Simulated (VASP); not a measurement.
Set up this calculation in VASP 6.6.1, as the native input.

| Item | Value |
| --- | --- |
| Task | relaxation of cell and atoms |
| Functional | PBE |
| Potentials or basis | VASP PAW PBE potentials, release 64 (Hg, H) |
| Cutoff | 600 eV |
| k mesh | 4 × 4 × 6 |
| Occupations | gaussian, width 0.02 eV |
| Spin | no spin polarisation |
| Dipole correction | no |
| Further INCAR settings | ALGO = Normal; EDIFF = 1e-07; IBRION = 2; EDIFFG = -0.01; NSW = 100; ISIF = 3 |

The structure of HgH8 lies in POSCAR:

```
HgH8
1.0
    5.6355784226     -3.7512626066      0.0000000000
    5.6355784226      3.7512626066      0.0000000000
   -2.2396910668      0.0000000000      4.6793206258
Hg H
1 8
Direct
    0.3834294598      0.3834294598      0.5980425371
    0.7688086723      0.3571951231      0.2082856511
    0.8731267076      0.3703324924      0.3217834778
    0.3703324924      0.8731267076      0.3217834778
    0.3571951231      0.7688086723      0.2082856511
    0.7613699088      0.7613699088      0.9868350285
    0.0497251673      0.0497251673      0.7898110010
    0.8221020577      0.8221020577      0.9611983004
    0.0067684510      0.0067684510      0.6317528251
```

The cell was generated, and may not be a known phase.

These files were run (other wordings do the same):

INCAR

```
PREC = Accurate
ENCUT = 600
EDIFF = 1E-7
ISMEAR = 0
SIGMA = 0.02
LREAL = False
LASPH = True
NELM = 100
ALGO = Normal
ISIF = 3
LWAVE = False
LCHARG = False
GGA = PE
IBRION = 2
NSW = 100
EDIFFG = -0.01
```

KPOINTS

```
Automatic mesh
0
Gamma
  4 4 6
```

Potentials or basis: VASP PAW PBE potentials, release 64 (Hg, H).

Launch:

```console
$ cat potpaw_PBE.64/Hg/POTCAR potpaw_PBE.64/H/POTCAR > POTCAR
$ mpirun -np 1 vasp_std > vasp.out
```

Results of the run:

The energy gained by relaxing is 0.0 meV/atom, the ionic steps are 3 and the pressure after relaxing is 0.0 GPa. The largest force after relaxing is 0.005 eV/Å and the band gap on the k mesh is 4.79 eV (least direct gap 4.83 eV).

Caveat: spin-orbit coupling is left out, which moves the levels of the heavy elements.

It took 4.6 min on 1 thread of Intel Xeon 8259CL, with other jobs on the host, peak memory 0.43 GiB.
